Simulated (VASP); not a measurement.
Input of a VASP 6.6.1 run:

File INCAR:

```
SYSTEM = RaS
PREC = Accurate
ENCUT = 520
EDIFF = 1E-6
ISMEAR = 0
SIGMA = 0.05
LREAL = .FALSE.
LASPH = .TRUE.
NELM = 80
ALGO = Normal
ISIF = 2
LWAVE = .FALSE.
LCHARG = .TRUE.
GGA = PS
LELF = .TRUE.
LVHAR = .TRUE.
NBANDS = 15
```

Contents of KPOINTS:

```
Automatic mesh
0
G
  8 8 8
  0 0 0
```

The input POSCAR:

```
RaS
1.0
    0.0000000000      3.2632254015      3.2632254015
    3.2632254015      0.0000000000      3.2632254015
    3.2632254015      3.2632254015      0.0000000000
Ra S
1 1
Direct
    0.5000000000      0.5000000000      0.5000000000
    0.0000000000      0.0000000000      0.0000000000
```

Potentials or basis: VASP PAW PBE potentials, release 64 (Ra_sv, S).

The run is started by

```console
$ cat potpaw_PBE.64/Ra_sv/POTCAR potpaw_PBE.64/S/POTCAR > POTCAR
$ mpirun -np 1 vasp_std > vasp.out
```

(1) What does it give for the band gap on the k mesh?

(2) Estimate the pressure.

Answers

(1) 2.21 eV.

(2) 0.0 GPa.

Caveat: the PAW data sets were made with another functional, which shifts forces and pressure a little; spin-orbit coupling is left out, which moves the levels of the heavy elements.

Time and hardware: the PBEsol single point behind this (2 atoms in its input) needed 33 s on one MPI rank of Intel Xeon Platinum 8375C (Ice Lake). The host was shared with other jobs, which can slow a run.
